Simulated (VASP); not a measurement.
# Cr (Im-3m) in VASP: notebook

Cr is run at these levels: LDA; tasks: single point.

All numbers are computed with VASP 6.6.1; they aren't measurements. Logs are shortened: lines on timing, memory, paths and dates and some standing lists are left out, and cuts for length are marked.

**1. The cell of the first run**

It takes space group Im-3m (No. 229, cubic). Conventional cell: a = 2.788 Å, b = 2.788 Å, c = 2.788 Å, α = 90.00°, β = 90.00°, γ = 90.00°. Within 3.2 Å of Cr (site symmetry m-3m) lie 14 Cr at 2.41 to 2.79 Å.

**2. Single point, LDA**

Contents of INCAR:

```
PREC = Accurate ; ENCUT = 520
EDIFF = 1E-6 ; ISMEAR = 1
SIGMA = 0.6 ; LREAL = False
LASPH = True ; NELM = 100
ALGO = Normal ; ISIF = 2
LWAVE = False ; LCHARG = False
NBANDS = 12
```

Contents of KPOINTS:

```
Automatic mesh
0
Gamma
  16 16 16
```

Contents of POSCAR:

```
Cr
1.0
   -1.3942485114      1.3942485114      1.3942485114
    1.3942485114     -1.3942485114      1.3942485114
    1.3942485114      1.3942485114     -1.3942485114
Cr
1
Direct
    0.0000000000      0.0000000000      0.0000000000
```

Potentials or basis: VASP PAW LDA potentials, release 64 (Cr_pv).

Started as:

```bash
$ cat potpaw_LDA.64/Cr_pv/POTCAR > POTCAR
$ mpirun -np 1 vasp_std > vasp.out
```

OUTCAR:

```text
PREC = Accurate
   ENCUT = 520
   EDIFF = 1E-6
   ISMEAR = 1
   LREAL = False
   LASPH = True
   NELM = 100
   ISIF = 2

 ion  position               nearest neighbor table
   1  0.000  0.000  0.000-

  LATTYP: Found a body centered cubic cell.
 ALAT       =     2.7884970228

  Lattice vectors:

 A1 = (  -1.3942485114,   1.3942485114,   1.3942485114)
 A2 = (   1.3942485114,  -1.3942485114,   1.3942485114)
 A3 = (   1.3942485114,   1.3942485114,  -1.3942485114)

Analysis of symmetry for initial positions (statically):
=====================================================================
 Subroutine PRICEL returns:
 Original cell was already a primitive cell.

 Routine SETGRP: Setting up the symmetry group for a
 body centered cubic supercell.

 Subroutine GETGRP returns: Found 48 space group operations
 (whereof 48 operations were pure point group operations)
 out of a pool of 48 trial point group operations.

The static configuration has the point symmetry O_h .

Analysis of symmetry for dynamics (positions and initial velocities):
=====================================================================
 Subroutine PRICEL returns:
 Original cell was already a primitive cell.

 Routine SETGRP: Setting up the symmetry group for a
 body centered cubic supercell.

 Subroutine GETGRP returns: Found 48 space group operations
 (whereof 48 operations were pure point group operations)
 out of a pool of 48 trial point group operations.

The dynamic configuration has the point symmetry O_h .

 Subroutine INISYM returns: Found 48 space group operations
 (whereof 48 operations are pure point group operations),
 and found     1 'primitive' translations

----------------------------------------------------------------------------------------

                                     Primitive cell

  volume of cell :      10.8413

  direct lattice vectors                    reciprocal lattice vectors
    -1.394248511  1.394248511  1.394248511     0.000000000  0.358616126  0.358616126
     1.394248511 -1.394248511  1.394248511     0.358616126  0.000000000  0.358616126
     1.394248511  1.394248511 -1.394248511     0.358616126  0.358616126  0.000000000

  length of vectors
     2.414909260  2.414909260  2.414909260     0.507159789  0.507159789  0.507159789

  position of ions in fractional coordinates (direct lattice)
     0.000000000  0.000000000  0.000000000

  ion indices of the primitive-cell ions
   primitive index   ion index
                 1           1

----------------------------------------------------------------------------------------

 KPOINTS: Automatic mesh

Automatic generation of k-mesh.
 Grid dimensions read from file:
 generate k-points for:   16   16   16

 Generating k-lattice:

  Cartesian coordinates                     Fractional coordinates (reciprocal lattice)
     0.000000000  0.022413508  0.022413508     0.062500000  0.000000000  0.000000000
     0.022413508  0.000000000  0.022413508     0.000000000  0.062500000  0.000000000
     0.022413508  0.022413508  0.000000000     0.000000000  0.000000000  0.062500000

  Length of vectors
     0.031697487  0.031697487  0.031697487

  Shift w.r.t. Gamma in fractional coordinates (k-lattice)
     0.000000000  0.000000000  0.000000000

 Subroutine IBZKPT returns following result:
 ===========================================

 Found    145 irreducible k-points:

 Following reciprocal coordinates:
            Coordinates               Weight
  0.000000  0.000000  0.000000      1.000000
  0.062500  0.000000  0.000000     12.000000
  0.125000  0.000000  0.000000     12.000000
  0.187500  0.000000  0.000000     12.000000
  0.250000  0.000000  0.000000     12.000000
  0.312500  0.000000  0.000000     12.000000
[... 16 lines left out ...]
  0.187500  0.187500  0.000000     24.000000
  0.250000  0.187500  0.000000     48.000000
 [... further k-points ...]
   k-points           NKPTS =    145   k-points in BZ     NKDIM =    145   number of bands    NBANDS=     12
   number of dos      NEDOS =    301   number of ions     NIONS =      1
   total plane-waves  NPLWV =   5832
   dimension x,y,z NGX =    18 NGY =   18 NGZ =   18
   dimension x,y,z NGXF=    36 NGYF=   36 NGZF=   36
   ions per type =               1
   NGX,Y,Z   is equivalent  to a cutoff of  12.39, 12.39, 12.39 a.u.
   NGXF,Y,Z  is equivalent  to a cutoff of  24.78, 24.78, 24.78 a.u.
 SYSTEM =  unknown system
   PREC   = accura    normal or accurate (medium, high low for compatibility)
   ISTART =      0    job   : 0-new  1-cont  2-samecut
   ICHARG =      2    charge: 1-file 2-atom 10-const
   ISPIN  =      1    spin polarized calculation?
   LNONCOLLINEAR =      F non collinear calculations
   LSORBIT =      F    spin-orbit coupling
   LASPH  =      T    aspherical Exc in radial PAW
   ENCUT  =  520.0 eV  38.22 Ry    6.18 a.u.   4.49  4.49  4.49*2*pi/ulx,y,z
   NELM   =    100;   NELMIN=  2; NELMDL= -5     # of ELM steps
   EDIFF  = 0.1E-05   stopping-criterion for ELM
   LREAL  =      F    real-space projection
   EDIFFG = 0.1E-04   stopping-criterion for IOM
   NSW    =      0    number of steps for IOM
   IBRION =     -1    ionic relax: 0-MD 1-quasi-New 2-CG
   NFREE  =      0    steps in history (QN), initial steepest desc. (CG)
   ISIF   =      2    stress and relaxation
   ISYM   =      2    0-nonsym 1-usesym 2-fastsym
   POTIM  = 0.5000    time-step for ionic-motion
   TEBEG  =    0.0;   TEEND  =   0.0 temperature during run
   PSTRESS=    0.0 pullay stress
   NELECT =      12.0000    total number of electrons
   NUPDOWN=      -1.0000    fix difference up-down
   EMIN   =  10.00;   EMAX   =-10.00  energy-range for DOS
   EFERMI =   0.00;   METHOD = LEGACY
   ISMEAR =     1;   SIGMA  =   0.60  broadening in eV -4-tet -1-fermi 0-gaus
   EFERMI_NEDOS =   21; number of points for ismear=-14 and -15
   IALGO  =     38    algorithm
   IMIX   =      4    mixing-type and parameters
     AMIX     =   0.40;   BMIX     =  1.00
     AMIX_MAG =   1.60;   BMIX_MAG =  1.00
  volume/ion in A,a.u.               =      10.84        73.16
  Fermi-wavevector in a.u.,A,eV,Ry     =   1.693460  3.200176 39.018901  2.867808
  Thomas-Fermi vector in A             =   2.774862
   LORBIT       =      0    0 simple, 1 ext, 2 COOP (PROOUT), +10 PAW based schemes
   GGA     = CA    functional components
   LHFCALC =     F    Hartree Fock is set to
   AEXX    =    0.0000 exact exchange contribution
   IVDW    =     0    specifies the selected vdW correction
   LEPSILON=     F    determine dielectric tensor
   LRPA    =     F    only Hartree local field effects (RPA)
 non-spin polarized calculation
 Methfessel and Paxton  Order N= 1 SIGMA  =   0.60
  energy-cutoff  :      520.00
  volume of cell :       10.84
 maximum number of plane-waves:       321
 NGX is ok and might be reduce to    18
   NGX =  9   NGY =  9   NGZ =  9

 number of electron      12.0000011 magnetization

 Free energy of the ion-electron system (eV)
  ---------------------------------------------------
  ext. energy  EPLUGINS =         0.00000000
  ---------------------------------------------------
  free energy    TOTEN  =       -10.62132696 eV

  energy without entropy =      -10.65096309  energy(sigma->0) =      -10.63120567

 E-fermi :  11.7382     XC(G=0): -14.3779

 val. band max:       11.6895710461   @ k =  -0.2500   0.2500   0.1250
 cond. band min:      11.7446243754   @ k =   0.3750   0.0625   0.0625
 fundamental gap:      0.0550533293
 Fermi energy:        11.7382422906

 k-point     1 :       0.0000    0.0000    0.0000
  band No.  band energies     occupation
      1     -30.5207      2.00000
      2     -30.5207      2.00000
      3     -30.5207      2.00000
      4       3.7266      2.00000
      5      10.7195      2.03728
      6      10.7195      2.03728
      7      10.7195      2.03728
      8      12.8965     -0.01989
      9      12.8965     -0.01989
     10      17.1070     -0.00000
     11      34.5536      0.00000
     12      34.5536      0.00000

 k-point     2 :       0.0625    0.0000    0.0000
  band No.  band energies     occupation
      1     -30.5669      2.00000
      2     -30.5346      2.00000
      3     -30.5211      2.00000
      4       3.9088      2.00000
      5      10.6461      2.02733
      6      10.7075      2.03555
      7      10.8473      2.05664
      8      12.8137     -0.02945
      9      12.9015     -0.01939
     10      17.1069     -0.00000
     11      34.2095      0.00000
     12      34.5214      0.00000

 k-point     3 :       0.1250    0.0000    0.0000
  band No.  band energies     occupation
      1     -30.6974      2.00000
      2     -30.5740      2.00000
      3     -30.5221      2.00000
      4       4.4330      2.00000
      5      10.4418      2.00919
      6      10.6461      2.02733
      7      11.2203      2.00904
      8      12.6363     -0.05560
      9      12.9197     -0.01764
     10      17.1068     -0.00000
     11      33.1902      0.00000
     12      34.2620      0.00000

 k-point     4 :       0.1875    0.0000    0.0000
  band No.  band energies     occupation
      1     -30.8896      2.00000
      2     -30.6327      2.00000
      3     -30.5237      2.00000
      4       5.2219      2.00000
      5      10.1480      2.00115
      6      10.5056      2.01336
      7      11.8056      0.81120
      8      12.5211     -0.06915
      9      12.9576     -0.01439
     10      17.1068     -0.00000
     11      31.5412      0.00000
     12      33.5081      0.00000

 k-point     5 :       0.2500    0.0000    0.0000
  band No.  band energies     occupation
      1     -31.1118      2.00000
      2     -30.7013      2.00000
      3     -30.5255      2.00000
      4       6.1037      2.00000
      5       9.8179      2.00006
      6      10.4065      2.00739
      7      12.5459     -0.06709
      8      12.5553     -0.06615
      9      13.0192     -0.01009
     10      17.1068     -0.00000
     11      29.4238      0.00000
     12      32.3669      0.00000
[... 228 lines left out ...]
      1     -31.5806      2.00000
      2     -30.9183      2.00000
      3     -30.5884      2.00000
      4       7.4067      2.00000
      5       9.1484      2.00000
      6      11.2544      1.98337
      7      12.8341     -0.02687
      8      13.5937     -0.00011
      9      15.9533     -0.00000
     10      17.1058     -0.00000
     11      23.1920     -0.00000
     12      28.5617      0.00000

 k-point    22 :       0.4375    0.1250    0.0000
  band No.  band energies     occupation
      1     -31.6138      2.00000
      2     -30.9359      2.00000
      3     -30.5892      2.00000
      4       7.3717      2.00000
      5       9.1024      2.00000
      6      11.4968      1.62382
      7      12.8607     -0.02373
      8      13.7093     -0.00003
      9      16.3818     -0.00000
     10      17.1050     -0.00000
     11      22.4139     -0.00000
     12      28.3663      0.00000

 k-point    23 :       0.1875    0.1875    0.0000
  band No.  band energies     occupation
      1     -31.3044      2.00000
      2     -30.7896      2.00000
      3     -30.6027      2.00000
      4       7.3084      2.00000
      5       9.5305      2.00000
      6       9.8684      2.00010
      7      12.3990     -0.06539
      8      13.2968     -0.00148
      9      14.1297     -0.00000
     10      17.1066     -0.00000
     11      28.2816      0.00000
     12      29.1241      0.00000

 k-point    24 :       0.2500    0.1875    0.0000
  band No.  band energies     occupation
      1     -31.4198      2.00000
      2     -30.8841      2.00000
      3     -30.6176      2.00000
      4       7.8033      2.00000
      5       9.2945      2.00000
      6      10.0123      2.00037
      7      12.5486     -0.06682
      8      13.3994     -0.00064
      9      15.2707     -0.00000
     10      17.1066     -0.00000
     11      26.2869      0.00000
     12      27.9188      0.00000

 [... further k-points ...]

------------------------ aborting loop because EDIFF is reached ----------------------------------------

  FORCE on cell =-STRESS in cart. coord.  units (eV):
  Direction    XX          YY          ZZ          XY          YZ          ZX
  --------------------------------------------------------------------------------------
  -------------------------------------------------------------------------------------
  Total       -0.0296353     -0.0296353     -0.0296353     -0.0000000      0.0000000      0.0000000
  in kB       -4.3796439     -4.3796439     -4.3796439     -0.0000000      0.0000000      0.0000000
  external PRESSURE =      -4.3796439 kB  Pullay stress =       0.0000000 kB

 VOLUME and BASIS-vectors are now :
 -----------------------------------------------------------------------------
  energy-cutoff  :      520.00
  volume of cell :       10.84
      direct lattice vectors                 reciprocal lattice vectors
    -1.394248511  1.394248511  1.394248511     0.000000000  0.358616126  0.358616126
     1.394248511 -1.394248511  1.394248511     0.358616126  0.000000000  0.358616126
     1.394248511  1.394248511 -1.394248511     0.358616126  0.358616126  0.000000000

 POSITION                                       TOTAL-FORCE (eV/Angst)
 -----------------------------------------------------------------------------------
      0.00000      0.00000      0.00000        -0.000000     -0.000000      0.000000
 -----------------------------------------------------------------------------------
    total drift:                                0.000000      0.000000      0.000000

  FREE ENERGIE OF THE ION-ELECTRON SYSTEM (eV)
  ---------------------------------------------------
  free  energy   TOTEN  =       -10.6213269615 eV

  energy  without entropy=      -10.6509630876  energy(sigma->0) =      -10.63120567
```

It took 8.2 s on 1 thread of Intel Xeon Platinum 8488C (Sapphire Rapids), shared host; peak memory 0.13 GiB.

Results:

```yaml
Free_energy: -10.6213 eV
Pressure: -0.4 GPa
Band_gap_on_the_k_mesh: zero (band 6 reaches 14.42 eV, above the bottom of band 7 at 10.72 eV)
```

Levels at points of the mesh, in eV from the Fermi level:
| k point | band 4 | band 5 | band 6 | band 7 | band 8 | band 9 |
| --- | --- | --- | --- | --- | --- | --- |
| (0.00, 0.00, 0.00) | -8.01 | -1.02 | -1.02 | -1.02 | 1.16 | 1.16 |
| (0.50, 0.00, 0.00) | -4.78 | -2.71 | 1.19 | 1.38 | 1.54 | 3.12 |
| (0.50, 0.50, 0.50) | -4.77 | -4.77 | 2.68 | 2.68 | 2.68 | 5.37 |

Caveat: the run has no spin polarisation.

**3. Single point, LDA**

Contents of INCAR:

```
PREC = Accurate
ENCUT = 520
EDIFF = 1E-7
ISMEAR = 1
SIGMA = 1.0
LREAL = False
LASPH = True
NELM = 60
ALGO = Normal
ISIF = 2
LWAVE = False
LCHARG = True
LELF = True
LVHAR = True
NBANDS = 12
```

KPOINTS is that of step 2.

POSCAR is that of step 2.

Potentials or basis: VASP PAW LDA potentials, release 64 (Cr_pv).

Started as:

```bash
$ cat potpaw_LDA.64/Cr_pv/POTCAR > POTCAR
$ mpirun -np 1 vasp_std > vasp.out
```

It took 18 s on 1 thread of AMD EPYC 7R43 (Zen 3), shared host; peak memory 0.09 GiB.

It converged, with:

```yaml
Free_energy: -10.5829 eV
Pressure: -2.2 GPa
Band_gap_on_the_k_mesh: zero (band 6 reaches 14.41 eV, above the bottom of band 7 at 10.71 eV)
```

Levels at points of the mesh, in eV from the Fermi level:
```
           k point  band 3  band 4  band 5  band 6  band 7  band 8  band 9  band 10
(0.00, 0.00, 0.00)  -42.21   -7.95   -0.96   -0.96   -0.96    1.21    1.21     5.42
(0.50, 0.00, 0.00)  -42.22   -4.72   -2.66    1.25    1.44    1.59    3.17     5.42
(0.50, 0.50, 0.50)  -42.99   -4.72   -4.72    2.74    2.74    2.74    5.42    11.26
```

Caveat: the run has no spin polarisation. Spin polarisation is off, so any magnetic state and its effect on volume and gap are missing.

**4. Single point, LDA**

Contents of INCAR:

```
  PREC = Accurate
  ENCUT = 520
  EDIFF = 1E-6
  ISMEAR = -1
  SIGMA = 0.1
  LREAL = F
  LASPH = T
  NELM = 80
  ALGO = Normal
  ISIF = 2
  LWAVE = F
  LCHARG = T
  GGA = CA
  LELF = T
  LVHAR = T
  NBANDS = 12
```

Contents of KPOINTS:

```
regular mesh
0
Gamma
  26 26 26
```

POSCAR is that of step 3.

Started as:

```bash
$ cat potpaw_LDA.64/Cr_pv/POTCAR > POTCAR
$ mpirun -np 1 vasp_std > vasp.out
```

It took 48 s on 1 thread of AMD EPYC 7R43 (Zen 3), shared host; peak memory 0.13 GiB.

Results (log left out):

* Free energy: -10.6402 eV
* Pressure: 0.2 GPa
* Band gap on the k mesh: zero (band 6 reaches 14.43 eV, above the bottom of band 7 at 10.73 eV)

Levels at points of the mesh, in eV from the Fermi level:
```csv
k point,band 3,band 4,band 5,band 6,band 7,band 8,band 9,band 10
"(0.00, 0.00, 0.00)",-42.24,-8.01,-1.01,-1.01,-1.01,1.17,1.17,5.39
"(0.50, 0.00, 0.00)",-42.25,-4.77,-2.70,1.21,1.38,1.56,3.13,5.39
"(0.50, 0.50, 0.50)",-43.02,-4.76,-4.76,2.70,2.70,2.70,5.39,11.21
```

Caveat: the run has no spin polarisation. Spin polarisation is off, so any magnetic state and its effect on volume and gap are missing.

**5. Overview**

```csv
k mesh,smearing,gap on the mesh (eV),pressure (GPa)
16 × 16 × 16,methfessel-paxton 0.6 eV,none,-0.4
16 × 16 × 16,methfessel-paxton 1 eV,none,-2.2
26 × 26 × 26,fermi-dirac 0.1 eV,none,0.2
```

Alike in all rows: task single point; level LDA; potentials or basis VASP PAW LDA potentials, release 64 (Cr_pv); no spin polarisation; cell as given; cutoff (eV) 520.

Every run on the cell as given and a fine mesh finds a metal.

Caveats: the run has no spin polarisation.

Total energies depend on the potentials used, so only differences within one code and one set of settings carry meaning.
